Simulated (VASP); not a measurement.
# Pb (P6_3/mmc) in VASP: single point with r2SCAN

Aim: the single point of Pb with r2SCAN.

All numbers are computed with VASP 6.6.1; they aren't measurements. Logs are shortened: lines on timing, memory, paths and dates and some standing lists are left out, and cuts for length are marked.

### 1 The cell of the first run

The structure is hexagonal, space group P6_3/mmc (No. 194). The conventional cell has a = 3.495 Å, b = 3.495 Å, c = 5.861 Å, α = 90.00°, β = 90.00°, γ = 120.00°. Pb (site symmetry -6m2) has 12 Pb at 3.50 to 3.56 Å within 4.6 Å.

This isn't the form of Pb at room conditions, which is fcc.

### 2 Single point, r2SCAN

POSCAR reads:

```
Pb
1.0
    3.4952182841      0.0000000000      0.0000000000
   -1.7476091420      3.0269478258      0.0000000000
    0.0000000000      0.0000000000      5.8612757070
Pb
2
Direct
    0.3333333333      0.6666666667      0.2500000000
    0.6666666667      0.3333333333      0.7500000000
```

INCAR.step1 reads:

```
  ALGO = Normal
  EDIFF = 1E-4
  ENCUT = 520
  GGA = PE
  ISMEAR = 0
  LASPH = T
  LCHARG = F
  LREAL = F
  LWAVE = T
  NBANDS = 21
  NELM = 80
  PREC = Accurate
  SIGMA = 0.1
```

INCAR.step2 reads:

```
  ALGO = Normal
  EDIFF = 1E-6
  ENCUT = 520
  ISIF = 2
  ISMEAR = 0
  ISTART = 1
  LASPH = T
  LCHARG = F
  LMIXTAU = T
  LREAL = F
  LWAVE = F
  METAGGA = R2SCAN
  NBANDS = 21
  NELM = 80
  PREC = Accurate
  SIGMA = 0.1
```

KPOINTS reads:

```
k-points
0
Gamma
  12 12 8
```

Potentials or basis: VASP PAW PBE potentials, release 64 (Pb_d).

The run is started by

```console
> cat potpaw_PBE.64/Pb_d/POTCAR > POTCAR
> cp INCAR.step1 INCAR
> mpirun -np 1 vasp_std > vasp.out
> cp INCAR.step2 INCAR
> mpirun -np 1 vasp_std > vasp.out
```

OUTCAR:

```text
EDIFF = 1E-6
   ENCUT = 520
   ISIF = 2
   ISMEAR = 0
   ISTART = 1
   LASPH = T
   LREAL = F
   METAGGA = R2SCAN
   NELM = 80
   PREC = Accurate

 ion  position               nearest neighbor table
   1  0.333  0.667  0.250-   2 3.56   2 3.56   2 3.56   2 3.56   2 3.56   2 3.56
   2  0.667  0.333  0.750-   1 3.56   1 3.56   1 3.56   1 3.56   1 3.56   1 3.56

  LATTYP: Found a hexagonal cell.
 ALAT       =     3.4952182841
 C/A-ratio  =     1.6769412467

  Lattice vectors:

 A1 = (   3.4952182841,   0.0000000000,   0.0000000000)
 A2 = (  -1.7476091420,   3.0269478258,   0.0000000000)
 A3 = (   0.0000000000,   0.0000000000,   5.8612757070)

Analysis of symmetry for initial positions (statically):
=====================================================================
 Subroutine PRICEL returns:
 Original cell was already a primitive cell.

 Routine SETGRP: Setting up the symmetry group for a
 hexagonal supercell.

 Subroutine GETGRP returns: Found 24 space group operations
 (whereof 12 operations were pure point group operations)
 out of a pool of 24 trial point group operations.

The static configuration has the point symmetry D_3d.
 The point group associated with its full space group is D_6h.

Analysis of symmetry for dynamics (positions and initial velocities):
=====================================================================
 Subroutine PRICEL returns:
 Original cell was already a primitive cell.

 Routine SETGRP: Setting up the symmetry group for a
 hexagonal supercell.

 Subroutine GETGRP returns: Found 24 space group operations
 (whereof 12 operations were pure point group operations)
 out of a pool of 24 trial point group operations.

The dynamic configuration has the point symmetry D_3d.
 The point group associated with its full space group is D_6h.

 Subroutine INISYM returns: Found 24 space group operations
 (whereof 12 operations are pure point group operations),
 and found     1 'primitive' translations

----------------------------------------------------------------------------------------

                                     Primitive cell

  volume of cell :      62.0114

  direct lattice vectors                    reciprocal lattice vectors
     3.495218284  0.000000000  0.000000000     0.286105164  0.165182893  0.000000000
    -1.747609142  3.026947826  0.000000000     0.000000000  0.330365787  0.000000000
     0.000000000  0.000000000  5.861275707     0.000000000  0.000000000  0.170611323

  length of vectors
     3.495218284  3.495218284  5.861275707     0.330365787  0.330365787  0.170611323

  position of ions in fractional coordinates (direct lattice)
     0.333333333  0.666666667  0.250000000
     0.666666667  0.333333333  0.750000000

  ion indices of the primitive-cell ions
   primitive index   ion index
                 1           1
                 2           2

----------------------------------------------------------------------------------------

 KPOINTS: k-points

Automatic generation of k-mesh.
 Grid dimensions read from file:
 generate k-points for:   12   12    8

 Generating k-lattice:

  Cartesian coordinates                     Fractional coordinates (reciprocal lattice)
     0.023842097  0.013765241  0.000000000     0.083333333 -0.000000000  0.000000000
     0.000000000  0.027530482  0.000000000     0.000000000  0.083333333  0.000000000
     0.000000000  0.000000000  0.021326415     0.000000000  0.000000000  0.125000000

  Length of vectors
     0.027530482  0.027530482  0.021326415

  Shift w.r.t. Gamma in fractional coordinates (k-lattice)
     0.000000000  0.000000000  0.000000000

 Subroutine IBZKPT returns following result:
 ===========================================

 Found     95 irreducible k-points:

 Following reciprocal coordinates:
            Coordinates               Weight
  0.000000  0.000000  0.000000      1.000000
  0.083333  0.000000  0.000000      6.000000
  0.166667 -0.000000  0.000000      6.000000
  0.250000  0.000000  0.000000      6.000000
  0.333333  0.000000  0.000000      6.000000
  0.416667 -0.000000  0.000000      6.000000
[... 16 lines left out ...]
  0.250000  0.000000  0.125000     12.000000
  0.333333  0.000000  0.125000     12.000000
 [... further k-points ...]
   k-points           NKPTS =     95   k-points in BZ     NKDIM =     95   number of bands    NBANDS=     21
   number of dos      NEDOS =    301   number of ions     NIONS =      2
   total plane-waves  NPLWV =  37632
   dimension x,y,z NGX =    28 NGY =   28 NGZ =   48
   dimension x,y,z NGXF=    56 NGYF=   56 NGZF=   96
   ions per type =               2
   NGX,Y,Z   is equivalent  to a cutoff of  13.32, 13.32, 13.61 a.u.
   NGXF,Y,Z  is equivalent  to a cutoff of  26.64, 26.64, 27.23 a.u.
 SYSTEM =  unknown system
   PREC   = accura    normal or accurate (medium, high low for compatibility)
   ISTART =      1    job   : 0-new  1-cont  2-samecut
   ICHARG =      0    charge: 1-file 2-atom 10-const
   ISPIN  =      1    spin polarized calculation?
   LNONCOLLINEAR =      F non collinear calculations
   LSORBIT =      F    spin-orbit coupling
   LASPH  =      T    aspherical Exc in radial PAW
   ENCUT  =  520.0 eV  38.22 Ry    6.18 a.u.   6.50  6.50 10.90*2*pi/ulx,y,z
   NELM   =     80;   NELMIN=  2; NELMDL=  0     # of ELM steps
   EDIFF  = 0.1E-05   stopping-criterion for ELM
   LREAL  =      F    real-space projection
   EDIFFG = 0.1E-04   stopping-criterion for IOM
   NSW    =      0    number of steps for IOM
   IBRION =     -1    ionic relax: 0-MD 1-quasi-New 2-CG
   NFREE  =      0    steps in history (QN), initial steepest desc. (CG)
   ISIF   =      2    stress and relaxation
   ISYM   =      2    0-nonsym 1-usesym 2-fastsym
   POTIM  = 0.5000    time-step for ionic-motion
   TEBEG  =    0.0;   TEEND  =   0.0 temperature during run
   PSTRESS=    0.0 pullay stress
   NELECT =      28.0000    total number of electrons
   NUPDOWN=      -1.0000    fix difference up-down
   EMIN   =  10.00;   EMAX   =-10.00  energy-range for DOS
   EFERMI =   0.00;   METHOD = LEGACY
   ISMEAR =     0;   SIGMA  =   0.10  broadening in eV -4-tet -1-fermi 0-gaus
   EFERMI_NEDOS =   21; number of points for ismear=-14 and -15
   IALGO  =     38    algorithm
   IMIX   =      4    mixing-type and parameters
     AMIX     =   0.40;   BMIX     =  1.00
     AMIX_MAG =   1.60;   BMIX_MAG =  1.00
  volume/ion in A,a.u.               =      31.01       209.24
  Fermi-wavevector in a.u.,A,eV,Ry     =   1.255944  2.373391 21.461777  1.577396
  Thomas-Fermi vector in A             =   2.389676
   LORBIT       =      0    0 simple, 1 ext, 2 COOP (PROOUT), +10 PAW based schemes
   METAGGA = R2SCAN    functional components
   LHFCALC =     F    Hartree Fock is set to
   AEXX    =    0.0000 exact exchange contribution
   IVDW    =     0    specifies the selected vdW correction
   LEPSILON=     F    determine dielectric tensor
   LRPA    =     F    only Hartree local field effects (RPA)
 non-spin polarized calculation
 Gauss-broadening in eV      SIGMA  =   0.10
  energy-cutoff  :      520.00
  volume of cell :       62.01
 maximum number of plane-waves:      1702
 NGX is ok and might be reduce to    28
   NGX = 13   NGY = 13   NGZ = 21

 number of electron      27.9999996 magnetization

 Free energy of the ion-electron system (eV)
  ---------------------------------------------------
  ext. energy  EPLUGINS =         0.00000000
  ---------------------------------------------------
  free energy    TOTEN  =      -112.52914383 eV

  energy without entropy =     -112.52250138  energy(sigma->0) =     -112.52582260

 E-fermi :   6.9426     XC(G=0): -10.8048

 val. band max:        6.9060018999   @ k =   0.4167   0.1667   0.0000
 cond. band min:       6.9597724744   @ k =   0.5000   0.0000   0.1250
 fundamental gap:      0.0537705745
 Fermi energy:         6.9425852148

 k-point     1 :       0.0000    0.0000    0.0000
  band No.  band energies     occupation
      1     -10.7706      2.00000
      2     -10.7565      2.00000
      3     -10.7219      2.00000
      4     -10.7219      2.00000
      5     -10.7035      2.00000
      6     -10.7035      2.00000
[... 13 lines left out ...]
     20      16.9082      0.00000
     21      18.8668      0.00000

 k-point     2 :       0.0833    0.0000    0.0000
  band No.  band energies     occupation
      1     -10.7673      2.00000
      2     -10.7527      2.00000
      3     -10.7151      2.00000
      4     -10.7043      2.00000
      5     -10.7004      2.00000
      6     -10.6865      2.00000
[... 13 lines left out ...]
     20      17.4018      0.00000
     21      18.4633      0.00000

 k-point     3 :       0.1667   -0.0000    0.0000
  band No.  band energies     occupation
      1     -10.7893      2.00000
      2     -10.7246      2.00000
      3     -10.7147      2.00000
      4     -10.6642      2.00000
      5     -10.6624      2.00000
      6     -10.6560      2.00000
[... 13 lines left out ...]
     20      17.2743      0.00000
     21      18.2198      0.00000

 k-point     4 :       0.2500    0.0000    0.0000
  band No.  band energies     occupation
      1     -10.8233      2.00000
      2     -10.7322      2.00000
      3     -10.7008      2.00000
      4     -10.6783      2.00000
      5     -10.6722      2.00000
      6     -10.5994      2.00000
[... 13 lines left out ...]
     20      16.6628      0.00000
     21      18.0093      0.00000

 k-point     5 :       0.3333    0.0000    0.0000
  band No.  band energies     occupation
      1     -10.8565      2.00000
      2     -10.7496      2.00000
      3     -10.7404      2.00000
      4     -10.6908      2.00000
      5     -10.6360      2.00000
      6     -10.5954      2.00000
[... 13 lines left out ...]
     20      16.2735      0.00000
     21      17.7157      0.00000

 k-point     6 :       0.4167   -0.0000    0.0000
  band No.  band energies     occupation
      1     -10.8803      2.00000
      2     -10.7709      2.00000
      3     -10.7635      2.00000
      4     -10.7037      2.00000
      5     -10.6171      2.00000
      6     -10.6057      2.00000
[... 13 lines left out ...]
     20      15.9773      0.00000
     21      17.5299      0.00000

 k-point     7 :       0.5000    0.0000    0.0000
  band No.  band energies     occupation
      1     -10.8889      2.00000
      2     -10.7822      2.00000
      3     -10.7688      2.00000
      4     -10.7084      2.00000
      5     -10.6247      2.00000
      6     -10.5947      2.00000
[... 13 lines left out ...]
     20      15.8698      0.00000
     21      17.4677      0.00000
[... 291 lines left out ...]
      1     -10.7692      2.00000
      2     -10.7561      2.00000
      3     -10.7255      2.00000
      4     -10.7255      2.00000
      5     -10.7063      2.00000
      6     -10.7063      2.00000
[... 13 lines left out ...]
     20      16.9513      0.00000
     21      18.9083      0.00000

 k-point    21 :       0.0833    0.0000    0.1250
  band No.  band energies     occupation
      1     -10.7663      2.00000
      2     -10.7516      2.00000
      3     -10.7212      2.00000
      4     -10.7089      2.00000
      5     -10.7035      2.00000
      6     -10.6892      2.00000
[... 13 lines left out ...]
     20      17.3575      0.00000
     21      18.5297      0.00000

 k-point    22 :       0.1667   -0.0000    0.1250
  band No.  band energies     occupation
      1     -10.7874      2.00000
      2     -10.7262      2.00000
      3     -10.7224      2.00000
      4     -10.6793      2.00000
      5     -10.6700      2.00000
      6     -10.6423      2.00000
[... 13 lines left out ...]
     20      17.2218      0.00000
     21      17.5708      0.00000

 k-point    23 :       0.2500    0.0000    0.1250
  band No.  band energies     occupation
      1     -10.8206      2.00000
      2     -10.7365      2.00000
      3     -10.7195      2.00000
      4     -10.6681      2.00000
      5     -10.6588      2.00000
      6     -10.6088      2.00000
[... 13 lines left out ...]
     20      16.1511      0.00000
     21      17.2018      0.00000

 k-point    24 :       0.3333    0.0000    0.1250
  band No.  band energies     occupation
      1     -10.8529      2.00000
      2     -10.7534      2.00000
      3     -10.7501      2.00000
      4     -10.6837      2.00000
      5     -10.6284      2.00000
      6     -10.6082      2.00000
[... 13 lines left out ...]
     20      15.7104      0.00000
     21      17.3569      0.00000

 [... further k-points ...]
[... 5 lines left out ...]
  --------------------------------------------------------------------------------------
  -------------------------------------------------------------------------------------
  Total        0.0108311      0.0108311      0.0044110      0.0000000     -0.0000000      0.0000000
  in kB        0.2798408      0.2798408      0.1139661      0.0000000     -0.0000000      0.0000000
  external PRESSURE =       0.2245492 kB  Pullay stress =       0.0000000 kB

 VOLUME and BASIS-vectors are now :
 -----------------------------------------------------------------------------
  energy-cutoff  :      520.00
  volume of cell :       62.01
      direct lattice vectors                 reciprocal lattice vectors
     3.495218284  0.000000000  0.000000000     0.286105164  0.165182893  0.000000000
    -1.747609142  3.026947826  0.000000000     0.000000000  0.330365787  0.000000000
     0.000000000  0.000000000  5.861275707     0.000000000  0.000000000  0.170611323

 POSITION                                       TOTAL-FORCE (eV/Angst)
 -----------------------------------------------------------------------------------
     -0.00000      2.01797      1.46532         0.000000      0.000000      0.000000
      1.74761      1.00898      4.39596        -0.000000      0.000000      0.000000
 -----------------------------------------------------------------------------------
    total drift:                               -0.000000      0.000000      0.000000

  FREE ENERGIE OF THE ION-ELECTRON SYSTEM (eV)
  ---------------------------------------------------
  free  energy   TOTEN  =      -112.5291438288 eV

  energy  without entropy=     -112.5225013764  energy(sigma->0) =     -112.52582260
```

It took 4.5 min on 1 thread of Intel Xeon Platinum 8488C (Sapphire Rapids), shared host; peak memory 0.26 GiB.

Results:

```yaml
Free_energy: -112.5291 eV
Pressure: 0.0 GPa
Band_gap_on_the_k_mesh: zero (bands 14 and 15 overlap by 8.03 eV)
```

Caveat: the PAW data sets were made with another functional, which shifts forces and pressure a little; spin-orbit coupling is left out, which moves the levels of the heavy elements.

The gap in the log of VASP goes by the Fermi energy; the results here count the filled bands.